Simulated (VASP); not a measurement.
C: single point with PBEsol

Crystal: C.

```xyz
32
Lattice="5.0064 0.0000 0.0000 -2.5032 4.3357 0.0000 0.0000 0.0000 8.3377" Properties=species:S:1:pos:R:3 pbc="T T T"
C    -0.0231    1.5285   -0.0343
C     1.2632    0.7385    2.1161
C     0.0641    1.5445    1.5413
C     1.2487    0.7225    3.7732
C     0.0546    1.4964    4.1883
C     1.2615    0.7147    6.2378
C     0.0749    1.4982    5.6435
C     1.1980    0.7709    7.8321
C    -1.2679    3.6603   -0.0045
C     0.0370    2.9752    2.0946
C    -1.2514    3.6983    1.5444
C     0.1054    2.9236    3.6621
C    -1.2177    3.5598    4.2173
C    -0.0198    2.8460    6.2037
C    -1.2587    3.5572    5.7895
C     0.1061    2.9742    7.8192
C     2.4553    1.4715    0.0283
C     3.8841    0.7782    2.0636
C     2.5555    1.5209    1.5266
C     3.8640    0.7163    3.6425
C     2.5457    1.5345    4.1656
C     3.8335    0.7150    6.1744
C     2.5419    1.3791    5.7014
C     3.7454    0.8651    7.6760
C     1.3050    3.7607   -0.1322
C     2.5730    3.0188    2.0584
C     1.3344    3.7946    1.5055
C     2.5383    2.9220    3.6212
C     1.3120    3.6901    4.2095
C     2.5172    2.8811    6.2290
C     1.3103    3.5960    5.7432
C     2.5413    2.8771    7.7839
```

```yaml
Program: VASP 6.6.1
Task: single point
Functional: PBEsol
Potentials_or_basis: VASP PAW PBE potentials, release 64 (C)
Cutoff: 520 eV
k_mesh: 6 × 6 × 2
Occupations: fermi-dirac, width 0.112 eV
Spin: no spin polarisation
```

| Item | Value |
| --- | --- |
| Pressure | 1.7 GPa |
| Largest force | 4.965 eV/Å |
| Band gap on the k mesh | 2.60 eV (least direct gap 3.51 eV) |

Forces on the atoms (eV/Å):
```
C    1.484  0.703  0.590
C    1.464  2.623 -0.397
C   -0.262 -0.587  0.612
C    2.589  0.125 -4.235
C    0.404 -0.817 -1.791
C    0.818 -0.066  0.516
C   -1.570 -2.566  3.148
C    0.976 -0.518 -1.194
C    1.672 -0.216 -0.406
C    1.104  0.707 -1.084
C    2.158 -0.732  0.620
C   -2.035  0.753 -0.612
C    0.398  2.417 -0.569
C    2.615  2.837  2.614
C    0.640  1.496 -2.482
C   -3.454 -0.552 -1.455
C    1.105  0.764 -2.528
C   -2.630  2.524  0.618
C   -0.231 -0.588  2.479
C   -2.220  3.197 -0.336
C   -0.437 -4.031 -0.517
C   -1.433  1.327  0.678
C    0.189  2.472 -0.074
C    0.693 -2.170  3.208
C    0.492 -1.616  3.015
C   -2.192 -2.611 -0.064
C   -0.867 -4.106 -0.250
C    0.449  0.705  0.661
C    0.423 -2.330 -1.497
C    0.395 -2.283  1.675
C   -1.429  0.789 -1.252
C   -1.310  2.351  0.310
```

Stress tensor (GPa, compression positive):
```
1.14 0.28 0.28
0.28 2.12 0.91
0.28 0.91 1.88
```

Levels at points of the mesh, in eV from the valence-band top:
| k point | band 61 | band 62 | band 63 | band 64 | band 65 | band 66 | band 67 | band 68 |
| --- | --- | --- | --- | --- | --- | --- | --- | --- |
| (0.00, 0.00, 0.00) | -1.79 | -0.75 | -0.56 | 0.00 | 3.51 | 3.67 | 3.99 | 4.29 |
| (0.50, 0.00, 0.00) | -2.86 | -2.67 | -2.33 | -1.91 | 3.63 | 3.82 | 4.24 | 4.39 |
| (0.00, 0.50, 0.00) | -2.94 | -2.74 | -2.09 | -1.89 | 3.62 | 3.81 | 4.31 | 4.53 |
| (0.50, 0.50, 0.00) | -2.88 | -2.75 | -2.34 | -2.06 | 3.57 | 3.90 | 4.15 | 4.41 |
| (0.00, 0.00, 0.50) | -1.27 | -1.14 | -0.90 | -0.47 | 3.66 | 3.82 | 4.10 | 4.28 |
| (0.50, 0.00, 0.50) | -3.05 | -2.87 | -2.68 | -2.42 | 4.15 | 4.27 | 4.31 | 4.64 |
| (0.00, 0.50, 0.50) | -2.94 | -2.69 | -2.62 | -2.38 | 4.19 | 4.28 | 4.53 | 4.68 |
| (0.50, 0.50, 0.50) | -3.04 | -2.83 | -2.74 | -2.54 | 4.10 | 4.15 | 4.36 | 4.55 |

Wall time 9.8 min on 1 thread of Intel(R) Xeon(R) 6975P-C (Granite Rapids) (shared host), peak memory 0.51 GiB.

Caveat: the atoms stand as in a frame of molecular dynamics; the PAW data sets were made with another functional, which shifts forces and pressure a little. A k mesh can miss the band edges.
